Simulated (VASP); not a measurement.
# TaCl3F (Immm) in VASP: further runs

TaCl3F is run at these levels: PBE; tasks: single point, relaxation of cell and atoms.

Program: VASP 6.6.1. These are calculated values, not measurements. Logs are shortened: lines on timing, memory, paths and dates and some standing lists are left out, and cuts for length are marked.

### 1 The cell of the first run

It takes space group Immm (No. 71, orthorhombic). The conventional cell has a = 4.113 Å, b = 4.861 Å, c = 13.711 Å, α = 90.00°, β = 90.00°, γ = 90.00°. Within 2.7 Å of Ta (site symmetry mmm) lie 2 F at 2.06 Å and 4 Cl at 2.32 to 2.43 Å. Cl (site symmetry mm2) has 1 Ta at 2.32 Å and 2 F at 3.10 Å within 3.2 Å. Cl (site symmetry mmm) has 2 Ta at 2.43 Å and 4 F at 3.18 Å within 3.2 Å. F (site symmetry mmm) has 2 Ta at 2.06 Å within 2.7 Å.

### 2 Single point, PBE

INCAR

```
SYSTEM = TaCl3F
PREC     = Accurate       ! precision mode
ENCUT    = 520            ! plane-wave cutoff, eV
EDIFF    = 1E-6           ! SCF threshold, eV
ISMEAR   = 0              ! smearing method
SIGMA    = 0.15           ! smearing width, eV
LREAL    = .False.        ! projectors in reciprocal space
LASPH    = .True.         ! aspherical terms in the spheres
NELM     = 100            ! most SCF steps
ALGO     = Normal         ! electronic algorithm
ISIF     = 2              ! what is computed and relaxed
LWAVE    = .False.        ! write WAVECAR
LCHARG   = .False.        ! write CHGCAR
GGA      = PE             ! functional
NBANDS   = 28             ! bands
```

KPOINTS

```
Automatic mesh
0
Gamma
  4 4 4
  0 0 0
```

POSCAR

```
TaCl3F
1.0
   -2.0562839187      2.4306815617      6.8556201290
    2.0562839187     -2.4306815617      6.8556201290
    2.0562839187      2.4306815617     -6.8556201290
Ta Cl F
1 3 1
Direct
    0.0000000000      0.0000000000      0.0000000000
    0.8306346152      0.8306346152      0.0000000000
    0.1693653848      0.1693653848      0.0000000000
    0.5000000000      0.0000000000      0.5000000000
    0.0000000000      0.5000000000      0.5000000000
```

Potentials or basis: VASP PAW PBE potentials, release 64 (Ta_pv, Cl, F).

Command:

```bash
cat potpaw_PBE.64/Ta_pv/POTCAR potpaw_PBE.64/Cl/POTCAR potpaw_PBE.64/F/POTCAR > POTCAR
mpirun -np 1 vasp_std > vasp.out
```

OUTCAR:

```text
SYSTEM = TaCl3F
   PREC = Accurate
   ENCUT = 520
   EDIFF = 1E-6
   ISMEAR = 0
   LREAL = .False.
   LASPH = .True.
   NELM = 100
   ISIF = 2
   GGA = PE

 ion  position               nearest neighbor table
   1  0.000  0.000  0.000-   5 2.06   5 2.06   2 2.32   3 2.32   4 2.43   4 2.43
   2  0.831  0.831  0.000-   1 2.32
   3  0.169  0.169  0.000-   1 2.32
   4  0.500  0.000  0.500-   1 2.43   1 2.43
   5  0.000  0.500  0.500-   1 2.06   1 2.06

  LATTYP: Found a body centered orthorhombic cell.
 ALAT       =     4.1125678374
 B/A-ratio  =     1.1820748777
 C/A-ratio  =     3.3339851888

  Lattice vectors:

 A1 = (  -2.0562839187,   2.4306815617,   6.8556201290)
 A2 = (   2.0562839187,  -2.4306815617,   6.8556201290)
 A3 = (   2.0562839187,   2.4306815617,  -6.8556201290)

Analysis of symmetry for initial positions (statically):
=====================================================================
 Subroutine PRICEL returns:
 Original cell was already a primitive cell.

 Routine SETGRP: Setting up the symmetry group for a
 body centered orthorhombic supercell.

 Subroutine GETGRP returns: Found  8 space group operations
 (whereof  8 operations were pure point group operations)
 out of a pool of  8 trial point group operations.

The static configuration has the point symmetry D_2h.

Analysis of symmetry for dynamics (positions and initial velocities):
=====================================================================
 Subroutine PRICEL returns:
 Original cell was already a primitive cell.

 Routine SETGRP: Setting up the symmetry group for a
 body centered orthorhombic supercell.

 Subroutine GETGRP returns: Found  8 space group operations
 (whereof  8 operations were pure point group operations)
 out of a pool of  8 trial point group operations.

The dynamic configuration has the point symmetry D_2h.

 Subroutine INISYM returns: Found  8 space group operations
 (whereof  8 operations are pure point group operations),
 and found     1 'primitive' translations

----------------------------------------------------------------------------------------

                                     Primitive cell

  volume of cell :     137.0623

[... 82 lines left out ...]
   LNONCOLLINEAR =      F non collinear calculations
   LSORBIT =      F    spin-orbit coupling
   LASPH  =      T    aspherical Exc in radial PAW
   ENCUT  =  520.0 eV  38.22 Ry    6.18 a.u.  14.05 14.05 14.05*2*pi/ulx,y,z
   NELM   =    100;   NELMIN=  2; NELMDL= -5     # of ELM steps
   EDIFF  = 0.1E-05   stopping-criterion for ELM
   LREAL  =      F    real-space projection
   EDIFFG = 0.1E-04   stopping-criterion for IOM
   NSW    =      0    number of steps for IOM
   IBRION =     -1    ionic relax: 0-MD 1-quasi-New 2-CG
   NFREE  =      0    steps in history (QN), initial steepest desc. (CG)
   ISIF   =      2    stress and relaxation
   ISYM   =      2    0-nonsym 1-usesym 2-fastsym
   POTIM  = 0.5000    time-step for ionic-motion
   TEBEG  =    0.0;   TEEND  =   0.0 temperature during run
   PSTRESS=    0.0 pullay stress
   NELECT =      39.0000    total number of electrons
   NUPDOWN=      -1.0000    fix difference up-down
   EMIN   =  10.00;   EMAX   =-10.00  energy-range for DOS
   EFERMI =   0.00;   METHOD = LEGACY
   ISMEAR =     0;   SIGMA  =   0.15  broadening in eV -4-tet -1-fermi 0-gaus
   EFERMI_NEDOS =   21; number of points for ismear=-14 and -15
   IALGO  =     38    algorithm
   IMIX   =      4    mixing-type and parameters
     AMIX     =   0.40;   BMIX     =  1.00
     AMIX_MAG =   1.60;   BMIX_MAG =  1.00
  volume/ion in A,a.u.               =      27.41       184.99
  Fermi-wavevector in a.u.,A,eV,Ry     =   1.076772  2.034804 15.775110  1.159438
  Thomas-Fermi vector in A             =   2.212666
   LORBIT       =      0    0 simple, 1 ext, 2 COOP (PROOUT), +10 PAW based schemes
   GGA     = PE    functional components
   LHFCALC =     F    Hartree Fock is set to
   AEXX    =    0.0000 exact exchange contribution
   IVDW    =     0    specifies the selected vdW correction
   LEPSILON=     F    determine dielectric tensor
   LRPA    =     F    only Hartree local field effects (RPA)
 non-spin polarized calculation
 Gauss-broadening in eV      SIGMA  =   0.15
  energy-cutoff  :      520.00
  volume of cell :      137.06
 maximum number of plane-waves:      3719
   NGX = 29   NGY = 29   NGZ = 29

 number of electron      38.9999995 magnetization

 Free energy of the ion-electron system (eV)
  ---------------------------------------------------
  ext. energy  EPLUGINS =         0.00000000
  ---------------------------------------------------
  free energy    TOTEN  =       -27.00427313 eV

  energy without entropy =      -26.97380409  energy(sigma->0) =      -26.98903861

 E-fermi :   1.5987     XC(G=0):  -7.7011

 val. band max:        1.5809904534   @ k =  -0.2500   0.2500   0.2500
 cond. band min:       1.6383760780   @ k =  -0.2500   0.5000   0.2500
 fundamental gap:      0.0573856245
 Fermi energy:         1.5986530595

 k-point     1 :       0.0000    0.0000    0.0000
  band No.  band energies     occupation
      1     -35.5368      2.00000
      2     -35.4163      2.00000
      3     -35.3413      2.00000
      4     -24.9256      2.00000
      5     -15.8480      2.00000
      6     -14.5167      2.00000
[... 547 lines left out ...]
     27       6.8486      0.00000
     28       8.7745      0.00000

------------------------ aborting loop because EDIFF is reached ----------------------------------------

  FORCE on cell =-STRESS in cart. coord.  units (eV):
  Direction    XX          YY          ZZ          XY          YZ          ZX
  --------------------------------------------------------------------------------------
  -------------------------------------------------------------------------------------
  Total       -0.0300775     -0.1093793      0.1168088      0.0000000      0.0000000      0.0000000
  in kB       -0.3515889     -1.2785796      1.3654261      0.0000000      0.0000000      0.0000000
  external PRESSURE =      -0.0882475 kB  Pullay stress =       0.0000000 kB

 VOLUME and BASIS-vectors are now :
 -----------------------------------------------------------------------------
  energy-cutoff  :      520.00
  volume of cell :      137.06
      direct lattice vectors                 reciprocal lattice vectors
    -2.056283919  2.430681562  6.855620129     0.000000000  0.205703622  0.072932862
     2.056283919 -2.430681562  6.855620129     0.243157083  0.000000000  0.072932862
     2.056283919  2.430681562 -6.855620129     0.243157083  0.205703622  0.000000000

 POSITION                                       TOTAL-FORCE (eV/Angst)
 -----------------------------------------------------------------------------------
      0.00000      0.00000      0.00000        -0.000000      0.000000      0.000000
      0.00000      0.00000     11.38903         0.000000      0.000000      0.021503
      0.00000      0.00000      2.32221        -0.000000     -0.000000     -0.021503
      0.00000      2.43068      0.00000        -0.000000      0.000000     -0.000000
      2.05628      0.00000      0.00000        -0.000000      0.000000      0.000000
 -----------------------------------------------------------------------------------
    total drift:                                0.000000      0.000000     -0.000000

  FREE ENERGIE OF THE ION-ELECTRON SYSTEM (eV)
  ---------------------------------------------------
  free  energy   TOTEN  =       -27.0042731348 eV

  energy  without entropy=      -26.9738040914  energy(sigma->0) =      -26.98903861
```

OSZICAR:

```text
N       E                     dE             d eps       ncg     rms          rms(c)
DAV:   1     0.306577461987E+03    0.30658E+03   -0.18850E+04  1040   0.121E+03
DAV:   2    -0.863213981294E+01   -0.31521E+03   -0.30918E+03  1308   0.294E+02
DAV:   3    -0.297241461114E+02   -0.21092E+02   -0.20939E+02  1268   0.790E+01
DAV:   4    -0.299987224517E+02   -0.27458E+00   -0.27413E+00  1272   0.101E+01
DAV:   5    -0.300041497922E+02   -0.54273E-02   -0.54266E-02  1256   0.140E+00    0.194E+01
DAV:   6    -0.270706669133E+02    0.29335E+01   -0.79845E+00  1136   0.186E+01    0.934E+00
DAV:   7    -0.270131292145E+02    0.57538E-01   -0.57518E-01  1216   0.460E+00    0.472E+00
DAV:   8    -0.270054036087E+02    0.77256E-02   -0.11063E-01  1176   0.175E+00    0.624E-01
DAV:   9    -0.270044094575E+02    0.99415E-03   -0.13526E-02  1304   0.588E-01    0.495E-01
DAV:  10    -0.270042628723E+02    0.14659E-03   -0.10418E-03  1220   0.171E-01    0.333E-01
DAV:  11    -0.270042515897E+02    0.11283E-04   -0.62512E-04  1236   0.147E-01    0.930E-02
DAV:  12    -0.270042663244E+02   -0.14735E-04   -0.12548E-04  1272   0.566E-02    0.223E-02
DAV:  13    -0.270042716065E+02   -0.52820E-05   -0.56119E-06  1184   0.150E-02    0.822E-03
DAV:  14    -0.270042731649E+02   -0.15585E-05   -0.27774E-06   976   0.997E-03    0.221E-03
DAV:  15    -0.270042731348E+02    0.30087E-07   -0.38110E-07   704   0.376E-03
   1 F= -.27004273E+02 E0= -.26989039E+02  d E =-.304690E-01
```

It took 4.2 min on 1 thread of Intel Xeon 8259CL, shared host; peak memory 0.42 GiB.

Results:

```
Free energy            : -27.0043 eV
Pressure               : 0.0 GPa
Largest force          : 0.022 eV/Å
Band gap on the k mesh : zero (an odd number of electrons rules out a gap without spin polarisation)
```

Forces on the atoms (eV/Å):
```
Ta   0.000  0.000  0.000
Cl   0.000  0.000  0.022
Cl   0.000  0.000 -0.022
Cl   0.000  0.000  0.000
F    0.000  0.000  0.000
```

Levels at points of the mesh, in eV from the Fermi level:
```
           k point  band 16  band 17  band 18  band 19  band 20  band 21  band 22  band 23
(0.00, 0.00, 0.00)    -4.16    -3.52    -3.16    -3.16    -1.13    -0.21     0.20     0.44
(0.50, 0.00, 0.00)    -4.05    -3.54    -3.34    -3.09     0.30     0.51     0.85     2.13
(0.00, 0.50, 0.00)    -4.09    -3.92    -3.55    -3.33    -0.02     0.13     0.55     1.03
(0.50, 0.50, 0.00)    -4.10    -3.97    -3.52    -3.01     0.83     1.14     1.38     4.26
(0.50, 0.50, 0.50)    -4.00    -3.97    -3.63    -3.44    -1.13     0.09     0.37     0.44
```

Caveat: the k points lie up to 0.40 Å⁻¹ apart, too coarse for converged energies and pressures of a metal; spin-orbit coupling is left out, which moves the levels of the heavy elements; an odd number of electrons without spin polarisation forces a metal; a magnetic or distorted state may lie lower.

### 3 Relaxation of cell and atoms, PBE

This run uses another cell than the first one, of 21.76 Å³/atom.

INCAR

```
  PREC = Accurate
  ENCUT = 600
  EDIFF = 1E-6
  ISMEAR = 0
  SIGMA = 0.15
  LREAL = False
  LASPH = True
  NELM = 80
  ALGO = Normal
  ISIF = 3
  LWAVE = False
  LCHARG = False
  GGA = PE
  IBRION = 2
  NSW = 36
  EDIFFG = -0.08
```

KPOINTS

```
regular mesh
0
Gamma
  4 4 4
```

POSCAR

```
TaCl3F
1.0
   -2.0000000000      2.4500000000      5.5500000000
    2.0000000000     -2.4500000000      5.5500000000
    2.0000000000      2.4500000000     -5.5500000000
Ta Cl F
1 3 1
Direct
    0.0000000000      0.0000000000      0.0000000000
    0.7900000000      0.7900000000      0.0000000000
    0.2100000000      0.2100000000      0.0000000000
    0.5000000000      0.0000000000      0.5000000000
    0.0000000000      0.5000000000      0.5000000000
```

Potentials or basis: VASP PAW PBE potentials, release 64 (Ta_pv, Cl, F).

Command:

```bash
cat potpaw_PBE.64/Ta_pv/POTCAR potpaw_PBE.64/Cl/POTCAR potpaw_PBE.64/F/POTCAR > POTCAR
mpirun -np 1 vasp_std > vasp.out
```

Run time: 18 min. Hardware: 1 thread of Intel Xeon 8259CL, shared host; peak memory 0.46 GiB.

The run converged. Its results:

| Item | Value |
| --- | --- |
| Free energy | -26.9705 eV |
| Relaxed volume | 26.38 Å³/atom |
| Relaxed cell | a = 7.336 Å, b = 7.336 Å, c = 7.336 Å, α = 147.45°, β = 141.38°, γ = 51.38° |
| Space group after relaxing (to 0.1 Å) | Immm (No. 71) |
| Energy gained by relaxing | 54.8 meV/atom |
| Ionic steps | 13 |
| Pressure after relaxing | 0.3 GPa |
| Largest force after relaxing | 0.025 eV/Å |
| Band gap on the k mesh | zero (an odd number of electrons rules out a gap without spin polarisation) |

Forces on the atoms (eV/Å):
```
Ta   0.000  0.000  0.000
Cl   0.000  0.000 -0.025
Cl   0.000  0.000  0.025
Cl   0.000  0.000  0.000
F    0.000  0.000  0.000
```

Stress tensor (GPa, compression positive):
```
0.10 0.00 0.00
0.00 0.30 0.00
0.00 0.00 0.37
```

Step by step:
```csv
step,energy change (eV),largest force (eV/Å),pressure (GPa),volume (Å³)
1,0.0000,0.4636,2.75,108.78
2,-0.0890,0.1624,-0.36,114.69
3,-0.0943,0.2251,0.15,113.44
4,-0.1042,0.2870,0.03,114.01
5,-0.1277,0.4539,-0.29,115.70
6,-0.1507,0.7194,-0.69,119.00
7,-0.1534,0.7041,-0.65,119.11
8,-0.1615,0.6598,-0.52,119.44
9,-0.1766,0.5645,-0.26,120.10
10,-0.2018,0.3571,0.28,121.40
11,-0.2267,0.1345,1.54,123.97
12,-0.2452,0.0947,1.15,125.94
13,-0.2738,0.0250,0.26,131.90
```

Final structure:
```cif
data_structure
_symmetry_space_group_name_H-M 'P 1'
_symmetry_Int_Tables_number 1
_cell_length_a 7.3359
_cell_length_b 7.3359
_cell_length_c 7.3359
_cell_angle_alpha 147.446
_cell_angle_beta 141.379
_cell_angle_gamma 51.378
_cell_volume 131.90
loop_
_atom_site_label
_atom_site_type_symbol
_atom_site_fract_x
_atom_site_fract_y
_atom_site_fract_z
_atom_site_occupancy
Ta1 Ta 0.00000 0.00000 0.00000 1
Cl1 Cl 0.82471 0.82471 0.00000 1
Cl2 Cl 0.17529 0.17529 0.00000 1
Cl3 Cl 0.50000 0.00000 0.50000 1
F1 F 0.00000 0.50000 0.50000 1
```

Levels at points of the mesh, in eV from the Fermi level:
```
           k point  band 16  band 17  band 18  band 19  band 20  band 21  band 22  band 23
(0.00, 0.00, 0.00)    -4.24    -3.52    -3.14    -3.10    -1.14    -0.24     0.19     0.45
(0.50, 0.00, 0.00)    -4.08    -3.50    -3.37    -3.10     0.30     0.53     0.86     2.13
(0.00, 0.50, 0.00)    -4.16    -3.93    -3.52    -3.36    -0.03     0.13     0.57     1.03
(0.50, 0.50, 0.00)    -4.13    -4.02    -3.46    -2.99     0.82     1.18     1.39     4.27
(0.50, 0.50, 0.50)    -4.04    -3.96    -3.74    -3.52    -1.14     0.13     0.39     0.46
```

Caveat: the k points lie up to 0.40 Å⁻¹ apart in the final cell, too coarse for converged energies and pressures of a metal; the volume moved by over 15 % at a fixed basis, so the end points are rough; spin-orbit coupling is left out, which moves the levels of the heavy elements; an odd number of electrons without spin polarisation forces a metal; a magnetic or distorted state may lie lower.

The gap in the log of VASP goes by the Fermi energy; the results here count the filled bands.